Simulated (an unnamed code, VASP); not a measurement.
**MgS: VASP beside the unnamed code**

File INCAR:

```
SYSTEM = MgS
ALGO = Normal ; EDIFF = 1E-6
ENCUT = 600 ; GGA = PE
GGA_COMPAT = .False. ; ISIF = 2
ISMEAR = 0 ; LASPH = .True.
LCHARG = .True. ; LELF = .True.
LREAL = .False. ; LVHAR = .True.
LWAVE = .False. ; NBANDS = 11
NELM = 120 ; PREC = Accurate
SIGMA = 0.05
```

Contents of KPOINTS:

```
k-points
0
Gamma
  8 8 8
  0 0 0
```

POSCAR

```
MgS
1.0
    0.0000000000      2.4715675000      2.6016500000
    2.4715675000      0.0000000000      2.6016500000
    2.4715675000      2.4715675000      0.0000000000
Mg S
1 1
Direct
    0.0000000000      0.0000000000      0.0000000000
    0.5000000000      0.5000000000      0.5000000000
```

Input for the unnamed code:

```yaml
crystal:
  lattice:
    - [0.0, 2.4715675, 2.60165]
    - [2.4715675, 0.0, 2.60165]
    - [2.4715675, 2.4715675, 0.0]
  atoms:
    - { symbol: Mg, position: [0.0, 0.0, 0.0] }
    - { symbol: S, position: [0.5, 0.5, 0.5] }
basis:
  ecutwfc: 420
kpoints:
  mp_grid: { grid: [8, 8, 8] }
hamiltonian:
  xc: pbe
scf:
  occupations: { method: gaussian, width: 0.05 }
output:
  forces: true
  stress: true
  eigenvalues: true
```

Change from the starting cell: strain -0.050 along x and y, +0.000 along z, atoms carried along.

Alike in both runs: task single point; functional PBE; k mesh 8 × 8 × 8; occupations gaussian, width 0.05 eV; no spin polarisation.

```csv
,VASP,unnamed code
version,VASP 6.6.1,unnamed code
potentials or method,"VASP PAW PBE potentials, release 64 (Mg, S)","scalar-relativistic, plane waves, PAW"
plane-wave cutoff (eV),600,420
valence electrons in the cell,8,16
```

```csv
,VASP,unnamed code,unnamed code less VASP
gap on the k mesh at the Fermi level (eV),2.78,2.79,+0.007
least direct gap on the mesh (eV),4.44,4.45,+0.007
pressure (GPa),11.3,11.6,+0.30
"traceless stress, the component that is largest in VASP (GPa)",-5.73,-5.73,-0.004
```

VASP's potentials hold 8 valence electrons a cell and the unnamed code's 16, so a difference there can come from the potentials and not from the codes.

How long it took:

- unnamed code: 0.78 s of wall time on 1 thread of a virtual AMD Turin (Zen 5), started by `dft run input.yaml --threads 1 --pin off --max-ram 2560MiB --backend cpu --events-out ev --progress --plain --runs-dir out`.

Each run was timed once on a shared host, so it is rough. A run may also have computed things that aren't shown. The unnamed code was a development build. These times show the scale of the cost.
